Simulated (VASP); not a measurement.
# CoSbH4 (Cmmm) in VASP: a series of runs

The runs below take CoSbH4 through single point, with PBE.

Program: VASP 6.6.1. These are calculated values, not measurements. Logs are shortened: lines on timing, memory, paths and dates and some standing lists are left out, and cuts for length are marked.

## 1. The cell of the first run

Symmetry: Cmmm, No. 65, orthorhombic system. The conventional cell has a = 4.967 Å, b = 4.981 Å, c = 8.849 Å, α = 90.00°, β = 90.00°, γ = 90.00°. Within 3.3 Å of Co (site symmetry mmm) lie 4 Sb at 2.48 to 2.49 Å. Sb (site symmetry mmm) has 4 Co at 2.48 to 2.49 Å within 3.3 Å. Within 1.0 Å of H (site symmetry m) lie 1 H at 0.75 Å.

The cell was built from a structure type or drawn by symmetry, and may not be a known phase.

## 2. Single point, PBE

File INCAR:

```
ALGO = Normal ; EDIFF = 1E-6
ENCUT = 520 ; GGA = PE
ISIF = 2 ; ISMEAR = 0
LASPH = True ; LCHARG = False
LREAL = False ; LWAVE = False
NBANDS = 18 ; NELM = 60
PREC = Accurate ; SIGMA = 0.1
```

File KPOINTS:

```
k-points
0
Gamma
  10 10 4
```

File POSCAR:

```
CoSbH4
1.0
    2.4906081821     -2.4836171041      0.0000000000
    2.4906081821      2.4836171041      0.0000000000
    0.0000000000      0.0000000000      8.8491943565
Co Sb H
1 1 4
Direct
    0.0000000000      0.0000000000      0.0000000000
    0.5000000000      0.5000000000      0.0000000000
    0.3248533725      0.8248537760      0.5000000000
    0.6751466275      0.1751462240      0.5000000000
    0.1751462240      0.6751466275      0.5000000000
    0.8248537760      0.3248533725      0.5000000000
```

Potentials or basis: VASP PAW PBE potentials, release 64 (Co, Sb, H).

On the command line:

```sh
> cat potpaw_PBE.64/Co/POTCAR potpaw_PBE.64/Sb/POTCAR potpaw_PBE.64/H/POTCAR > POTCAR
> mpirun -np 1 vasp_std > vasp.out
```

OUTCAR:

```text
EDIFF = 1E-6
   ENCUT = 520
   GGA = PE
   ISIF = 2
   ISMEAR = 0
   LASPH = True
   LREAL = False
   NELM = 60
   PREC = Accurate

 ion  position               nearest neighbor table
   1  0.000  0.000  0.000-   2 2.48   2 2.48   2 2.49   2 2.49
   2  0.500  0.500  0.000-   1 2.48   1 2.48   1 2.49   1 2.49
   3  0.325  0.825  0.500-   5 0.75
   4  0.675  0.175  0.500-   6 0.75
   5  0.175  0.675  0.500-   3 0.75
   6  0.825  0.325  0.500-   4 0.75

  LATTYP: Found a base centered orthorhombic cell.
 ALAT       =     4.9672342082
 B/A-ratio  =     1.0028148775
 C/A-ratio  =     1.7815134108

  Lattice vectors:

 A1 = (  -2.4906081821,  -2.4836171041,   0.0000000000)
 A2 = (   2.4906081821,  -2.4836171041,   0.0000000000)
 A3 = (   0.0000000000,   0.0000000000,   8.8491943565)

Analysis of symmetry for initial positions (statically):
=====================================================================
 Subroutine PRICEL returns:
 Original cell was already a primitive cell.

 Routine SETGRP: Setting up the symmetry group for a
 base centered orthorhombic supercell.

 Subroutine GETGRP returns: Found  8 space group operations
 (whereof  8 operations were pure point group operations)
 out of a pool of  8 trial point group operations.

The static configuration has the point symmetry D_2h.

Analysis of symmetry for dynamics (positions and initial velocities):
=====================================================================
 Subroutine PRICEL returns:
 Original cell was already a primitive cell.

 Routine SETGRP: Setting up the symmetry group for a
 base centered orthorhombic supercell.

 Subroutine GETGRP returns: Found  8 space group operations
 (whereof  8 operations were pure point group operations)
 out of a pool of  8 trial point group operations.

The dynamic configuration has the point symmetry D_2h.

 Subroutine INISYM returns: Found  8 space group operations
 (whereof  8 operations are pure point group operations),
 and found     1 'primitive' translations

----------------------------------------------------------------------------------------

                                     Primitive cell

  volume of cell :     109.4772

  direct lattice vectors                    reciprocal lattice vectors
     2.490608182 -2.483617104  0.000000000     0.200754179 -0.201319277  0.000000000
     2.490608182  2.483617104  0.000000000     0.200754179  0.201319277  0.000000000
     0.000000000  0.000000000  8.849194356     0.000000000  0.000000000  0.113004637

  length of vectors
     3.517311905  3.517311905  8.849194356     0.284309148  0.284309148  0.113004637

  position of ions in fractional coordinates (direct lattice)
     0.000000000  0.000000000  0.000000000
     0.500000000  0.500000000  0.000000000
     0.324853373  0.824853776  0.500000000
     0.675146627  0.175146224  0.500000000
     0.175146224  0.675146627  0.500000000
     0.824853776  0.324853373  0.500000000

  ion indices of the primitive-cell ions
   primitive index   ion index
                 1           1
                 2           2
                 3           3
                 4           4
                 5           5
                 6           6

----------------------------------------------------------------------------------------

 KPOINTS: k-points

Automatic generation of k-mesh.
 Grid dimensions read from file:
 generate k-points for:   10   10    4

 Generating k-lattice:

  Cartesian coordinates                     Fractional coordinates (reciprocal lattice)
     0.020075418 -0.020131928  0.000000000     0.100000000  0.000000000  0.000000000
     0.020075418  0.020131928  0.000000000     0.000000000  0.100000000  0.000000000
     0.000000000  0.000000000  0.028251159     0.000000000  0.000000000  0.250000000

  Length of vectors
     0.028430915  0.028430915  0.028251159

  Shift w.r.t. Gamma in fractional coordinates (k-lattice)
     0.000000000  0.000000000  0.000000000

 Subroutine IBZKPT returns following result:
 ===========================================

 Found     93 irreducible k-points:

 Following reciprocal coordinates:
            Coordinates               Weight
  0.000000  0.000000  0.000000      1.000000
  0.100000  0.000000  0.000000      4.000000
  0.200000  0.000000  0.000000      4.000000
  0.300000 -0.000000  0.000000      4.000000
  0.400000  0.000000  0.000000      4.000000
  0.500000  0.000000  0.000000      2.000000
[... 16 lines left out ...]
  0.300000  0.300000  0.000000      2.000000
  0.400000  0.300000  0.000000      4.000000
 [... further k-points ...]
   k-points           NKPTS =     93   k-points in BZ     NKDIM =     93   number of bands    NBANDS=     18
   number of dos      NEDOS =    301   number of ions     NIONS =      6
   total plane-waves  NPLWV =  54880
   dimension x,y,z NGX =    28 NGY =   28 NGZ =   70
   dimension x,y,z NGXF=    56 NGYF=   56 NGZF=  140
   ions per type =               1   1   4
   NGX,Y,Z   is equivalent  to a cutoff of  13.23, 13.23, 13.15 a.u.
   NGXF,Y,Z  is equivalent  to a cutoff of  26.47, 26.47, 26.30 a.u.
 SYSTEM =  unknown system
   PREC   = accura    normal or accurate (medium, high low for compatibility)
   ISTART =      0    job   : 0-new  1-cont  2-samecut
   ICHARG =      2    charge: 1-file 2-atom 10-const
   ISPIN  =      1    spin polarized calculation?
   LNONCOLLINEAR =      F non collinear calculations
   LSORBIT =      F    spin-orbit coupling
   LASPH  =      T    aspherical Exc in radial PAW
   ENCUT  =  520.0 eV  38.22 Ry    6.18 a.u.   6.54  6.54 16.45*2*pi/ulx,y,z
   NELM   =     60;   NELMIN=  2; NELMDL= -5     # of ELM steps
   EDIFF  = 0.1E-05   stopping-criterion for ELM
   LREAL  =      F    real-space projection
   EDIFFG = 0.1E-04   stopping-criterion for IOM
   NSW    =      0    number of steps for IOM
   IBRION =     -1    ionic relax: 0-MD 1-quasi-New 2-CG
   NFREE  =      0    steps in history (QN), initial steepest desc. (CG)
   ISIF   =      2    stress and relaxation
   ISYM   =      2    0-nonsym 1-usesym 2-fastsym
   POTIM  = 0.5000    time-step for ionic-motion
   TEBEG  =    0.0;   TEEND  =   0.0 temperature during run
   PSTRESS=    0.0 pullay stress
   NELECT =      18.0000    total number of electrons
   NUPDOWN=      -1.0000    fix difference up-down
   EMIN   =  10.00;   EMAX   =-10.00  energy-range for DOS
   EFERMI =   0.00;   METHOD = LEGACY
   ISMEAR =     0;   SIGMA  =   0.10  broadening in eV -4-tet -1-fermi 0-gaus
   EFERMI_NEDOS =   21; number of points for ismear=-14 and -15
   IALGO  =     38    algorithm
   IMIX   =      4    mixing-type and parameters
     AMIX     =   0.40;   BMIX     =  1.00
     AMIX_MAG =   1.60;   BMIX_MAG =  1.00
  volume/ion in A,a.u.               =      18.25       123.13
  Fermi-wavevector in a.u.,A,eV,Ry     =   0.896859  1.694819 10.943941  0.804357
  Thomas-Fermi vector in A             =   2.019371
   LORBIT       =      0    0 simple, 1 ext, 2 COOP (PROOUT), +10 PAW based schemes
   GGA     = PE    functional components
   LHFCALC =     F    Hartree Fock is set to
   AEXX    =    0.0000 exact exchange contribution
   IVDW    =     0    specifies the selected vdW correction
   LEPSILON=     F    determine dielectric tensor
   LRPA    =     F    only Hartree local field effects (RPA)
 non-spin polarized calculation
 Gauss-broadening in eV      SIGMA  =   0.10
  energy-cutoff  :      520.00
  volume of cell :      109.48
 maximum number of plane-waves:      2993
 NGX is ok and might be reduce to    28
   NGX = 13   NGY = 13   NGZ = 33

 number of electron      17.9999996 magnetization

 Free energy of the ion-electron system (eV)
  ---------------------------------------------------
  ext. energy  EPLUGINS =         0.00000000
  ---------------------------------------------------
  free energy    TOTEN  =       -22.84567437 eV

  energy without entropy =      -22.83281546  energy(sigma->0) =      -22.83924491

 E-fermi :   0.4862     XC(G=0):  -6.8269

 val. band max:        0.4824824905   @ k =  -0.2000   0.1000   0.0000
 cond. band min:       0.4929020889   @ k =   0.2000   0.1000   0.2500
 fundamental gap:      0.0104195983
 Fermi energy:         0.4862173250

 k-point     1 :       0.0000    0.0000    0.0000
  band No.  band energies     occupation
      1     -10.4501      2.00000
      2      -7.3877      2.00000
      3      -3.0419      2.00000
      4      -1.9018      2.00000
      5      -1.3230      2.00000
      6      -0.6364      2.00000
[... 10 lines left out ...]
     17       9.7533      0.00000
     18      11.6528      0.00000

 k-point     2 :       0.1000    0.0000    0.0000
  band No.  band energies     occupation
      1     -10.3374      2.00000
      2      -7.3033      2.00000
      3      -3.1756      2.00000
      4      -1.8692      2.00000
      5      -1.4520      2.00000
      6      -0.8824      2.00000
[... 10 lines left out ...]
     17       8.9917      0.00000
     18      11.2134      0.00000

 k-point     3 :       0.2000    0.0000    0.0000
  band No.  band energies     occupation
      1     -10.0089      2.00000
      2      -7.0537      2.00000
      3      -3.5558      2.00000
      4      -2.1115      2.00000
      5      -1.7933      2.00000
      6      -1.3338      2.00000
[... 10 lines left out ...]
     17      10.3148      0.00000
     18      10.9680      0.00000

 k-point     4 :       0.3000   -0.0000    0.0000
  band No.  band energies     occupation
      1      -9.5038      2.00000
      2      -6.6505      2.00000
      3      -4.1232      2.00000
      4      -3.3413      2.00000
      5      -1.7275      2.00000
      6      -1.7198      2.00000
[... 10 lines left out ...]
     17      10.1996      0.00000
     18      10.7249      0.00000

 k-point     5 :       0.4000    0.0000    0.0000
  band No.  band energies     occupation
      1      -8.9428      2.00000
      2      -6.1140      2.00000
      3      -4.7961      2.00000
      4      -4.4850      2.00000
      5      -1.9808      2.00000
      6      -1.6761      2.00000
[... 10 lines left out ...]
     17       9.2765      0.00000
     18       9.5763      0.00000

 k-point     6 :       0.5000    0.0000    0.0000
  band No.  band energies     occupation
      1      -8.6537      2.00000
      2      -5.4824      2.00000
      3      -5.4777      2.00000
      4      -4.9857      2.00000
      5      -2.0674      2.00000
      6      -1.6629      2.00000
[... 10 lines left out ...]
     17       8.5241      0.00000
     18       8.8530      0.00000

 k-point     7 :       0.1000    0.1000    0.0000
  band No.  band energies     occupation
      1     -10.2272      2.00000
      2      -7.1991      2.00000
      3      -3.3702      2.00000
      4      -1.8298      2.00000
      5      -1.5161      2.00000
      6      -1.1986      2.00000
[... 10 lines left out ...]
     17       9.2483      0.00000
     18      10.1629      0.00000

 k-point     8 :       0.2000    0.1000    0.0000
  band No.  band energies     occupation
      1      -9.9050      2.00000
      2      -6.9316      2.00000
      3      -3.7617      2.00000
      4      -2.1307      2.00000
      5      -1.7378      2.00000
      6      -1.5700      2.00000
[... 10 lines left out ...]
     17       9.5606      0.00000
     18      10.1274      0.00000
[... 229 lines left out ...]
     17       8.7879      0.00000
     18       9.3368      0.00000

 k-point    20 :      -0.4000    0.2000    0.0000
  band No.  band energies     occupation
      1      -8.6433      2.00000
      2      -6.0729      2.00000
      3      -4.4896      2.00000
      4      -4.0796      2.00000
      5      -2.2206      2.00000
      6      -1.3530      2.00000
[... 10 lines left out ...]
     17       9.4989      0.00000
     18       9.6076      0.00000

 k-point    21 :      -0.3000    0.2000    0.0000
  band No.  band energies     occupation
      1      -9.1347      2.00000
      2      -6.5069      2.00000
      3      -3.9719      2.00000
      4      -3.2013      2.00000
      5      -2.1339      2.00000
      6      -1.4549      2.00000
[... 10 lines left out ...]
     17       9.0284      0.00000
     18      10.4226      0.00000

 k-point    22 :      -0.2000    0.2000    0.0000
  band No.  band energies     occupation
      1      -9.5956      2.00000
      2      -6.8306      2.00000
      3      -3.6310      2.00000
      4      -2.3870      2.00000
      5      -1.9829      2.00000
      6      -1.6062      2.00000
[... 10 lines left out ...]
     17       9.0454      0.00000
     18      10.4479      0.00000

 k-point    23 :       0.3000    0.3000    0.0000
  band No.  band energies     occupation
      1      -8.7447      2.00000
      2      -5.8354      2.00000
      3      -4.8083      2.00000
      4      -3.2236      2.00000
      5      -2.4546      2.00000
      6      -1.1965      2.00000
[... 10 lines left out ...]
     17       8.0264      0.00000
     18       8.0531      0.00000

 k-point    24 :       0.4000    0.3000    0.0000
  band No.  band energies     occupation
      1      -8.3383      2.00000
      2      -5.3504      2.00000
      3      -5.1499      2.00000
      4      -3.6325      2.00000
      5      -2.5167      2.00000
      6      -1.0031      2.00000
[... 10 lines left out ...]
     17       8.3914      0.00000
     18       8.7592      0.00000

 [... further k-points ...]

------------------------ aborting loop because EDIFF is reached ----------------------------------------

  FORCE on cell =-STRESS in cart. coord.  units (eV):
  Direction    XX          YY          ZZ          XY          YZ          ZX
  --------------------------------------------------------------------------------------
  -------------------------------------------------------------------------------------
  Total       -0.1616111     -0.1538375     -0.0719900      0.0000000      0.0000000      0.0000000
  in kB       -2.3651469     -2.2513811     -1.0535590      0.0000000      0.0000000      0.0000000
  external PRESSURE =      -1.8900290 kB  Pullay stress =       0.0000000 kB

 VOLUME and BASIS-vectors are now :
 -----------------------------------------------------------------------------
  energy-cutoff  :      520.00
  volume of cell :      109.48
      direct lattice vectors                 reciprocal lattice vectors
     2.490608182 -2.483617104  0.000000000     0.200754179 -0.201319277  0.000000000
     2.490608182  2.483617104  0.000000000     0.200754179  0.201319277  0.000000000
     0.000000000  0.000000000  8.849194356     0.000000000  0.000000000  0.113004637

 POSITION                                       TOTAL-FORCE (eV/Angst)
 -----------------------------------------------------------------------------------
      0.00000      0.00000      0.00000        -0.000000      0.000000      0.000000
      2.49061      0.00000      0.00000        -0.000000     -0.000000      0.000000
      2.86347      1.24181      4.42460        -0.011790      0.000017     -0.000000
      2.11775     -1.24181      4.42460         0.011790     -0.000017      0.000000
      2.11775      1.24181      4.42460         0.011790      0.000017      0.000000
      2.86347     -1.24181      4.42460        -0.011790     -0.000017      0.000000
 -----------------------------------------------------------------------------------
    total drift:                               -0.000000      0.000000     -0.000000

  FREE ENERGIE OF THE ION-ELECTRON SYSTEM (eV)
  ---------------------------------------------------
  free  energy   TOTEN  =       -22.8456743684 eV

  energy  without entropy=      -22.8328154600  energy(sigma->0) =      -22.83924491
```

Run time: 3.7 min. Hardware: 1 thread of Intel Xeon 8259CL, shared host; peak memory 0.37 GiB.

What came out:

```
Free energy            : -22.8457 eV
Pressure               : -0.2 GPa
Largest force          : 0.012 eV/Å
Band gap on the k mesh : zero (bands 9 and 10 overlap by 0.39 eV)
```

Forces in eV/Å, atoms in the order of the input:
```
Co   0.000  0.000  0.000
Sb   0.000  0.000  0.000
H   -0.012  0.000  0.000
H    0.012  0.000  0.000
H    0.012  0.000  0.000
H   -0.012  0.000  0.000
```

Levels at points of the mesh, in eV from the Fermi level:
| k point | band 6 | band 7 | band 8 | band 9 | band 10 | band 11 | band 12 | band 13 |
| --- | --- | --- | --- | --- | --- | --- | --- | --- |
| (0.00, 0.00, 0.00) | -1.12 | -0.43 | -0.42 | -0.39 | 1.10 | 1.12 | 4.72 | 4.85 |
| (0.50, 0.00, 0.00) | -2.15 | -0.63 | -0.40 | -0.18 | 1.48 | 2.86 | 5.34 | 6.55 |
| (0.50, 0.50, 0.00) | -0.83 | -0.83 | -0.56 | -0.19 | 0.44 | 0.77 | 1.28 | 2.95 |
| (0.00, 0.00, 0.50) | -1.12 | -0.43 | -0.42 | -0.42 | 1.10 | 1.12 | 3.61 | 6.00 |
| (0.50, 0.00, 0.50) | -2.14 | -0.63 | -0.40 | -0.19 | 1.50 | 2.96 | 5.34 | 6.04 |
| (0.50, 0.50, 0.50) | -0.83 | -0.83 | -0.56 | -0.19 | 0.44 | 0.78 | 1.28 | 2.94 |

Caveat: spin-orbit coupling is left out, which moves the levels of the heavy elements; the run has no spin polarisation. Spin polarisation is off, so any magnetic state and its effect on volume and gap are missing.

## 3. Single point, PBE

This run uses another cell than the first one, of 11.00 Å³/atom.

File INCAR:

```
PREC = Accurate
ENCUT = 520
EDIFF = 1E-7
ISMEAR = 0
SIGMA = 0.1
LREAL = F
LASPH = T
NELM = 100
ALGO = Normal
ISIF = 2
LWAVE = F
LCHARG = F
GGA = PE
NBANDS = 18
```

File KPOINTS:

```
regular mesh
0
Gamma
  8 8 8
```

File POSCAR:

```
CoSbH4
1.0
    2.4802423263     -2.8461683579      0.0000000000
    2.4802423263      2.8461683579      0.0000000000
    0.0000000000      0.0000000000      4.6766520827
Co Sb H
1 1 4
Direct
    0.5000000000      0.5000000000      0.5000000000
    0.0000000000      0.0000000000      0.5000000000
    0.3294644415      0.6705355585      0.7574562680
    0.6705355585      0.3294644415      0.7574562680
    0.3294644415      0.6705355585      0.2425437320
    0.6705355585      0.3294644415      0.2425437320
```

Potentials or basis: VASP PAW PBE potentials, release 64 (Co, Sb, H).

On the command line:

```sh
> cat potpaw_PBE.64/Co/POTCAR potpaw_PBE.64/Sb/POTCAR potpaw_PBE.64/H/POTCAR > POTCAR
> mpirun -np 1 vasp_std > vasp.out
```

Wall time 2.8 min (1 thread of Intel Xeon 8259CL, shared host); peak memory 0.27 GiB.

Results (log left out):

```yaml
Free_energy: -22.6175 eV
Pressure: -0.4 GPa
Largest_force: 0.008 eV/Å
Band_gap_on_the_k_mesh: zero (bands 9 and 10 overlap by 0.92 eV)
```

Forces in eV/Å, atoms in the order of the input:
```
Co   0.000  0.000  0.000
Sb   0.000  0.000  0.000
H    0.000  0.005  0.006
H    0.000 -0.005  0.006
H    0.000  0.005 -0.006
H    0.000 -0.005 -0.006
```

Stress tensor (GPa, compression positive):
```
-0.43  0.00  0.00
 0.00 -0.51  0.00
 0.00  0.00 -0.12
```

Levels at points of the mesh, in eV from the Fermi level:
```csv
k point,band 5,band 6,band 7,band 8,band 9,band 10,band 11,band 12,band 13,band 14
"(0.00, 0.00, 0.00)",-2.68,-1.65,-1.27,-1.13,0.13,1.21,3.84,4.04,5.06,5.22
"(0.50, 0.00, 0.00)",-2.29,-2.02,-1.59,-0.90,-0.42,0.90,3.26,4.26,5.15,6.65
"(0.50, 0.50, 0.00)",-2.85,-1.54,-1.34,-0.97,-0.78,-0.09,0.76,3.43,4.12,7.22
"(0.00, 0.00, 0.50)",-2.18,-1.63,-1.17,-1.16,0.28,1.80,2.84,3.64,5.89,7.15
"(0.50, 0.00, 0.50)",-2.98,-1.80,-1.78,-0.90,0.10,0.49,3.44,5.19,5.92,7.41
"(0.50, 0.50, 0.50)",-3.00,-2.64,-1.44,-0.96,-0.78,-0.57,0.04,1.82,5.44,6.64
```

Caveat: spin-orbit coupling is left out, which moves the levels of the heavy elements; the run has no spin polarisation. Spin polarisation is off, so any magnetic state and its effect on volume and gap are missing.
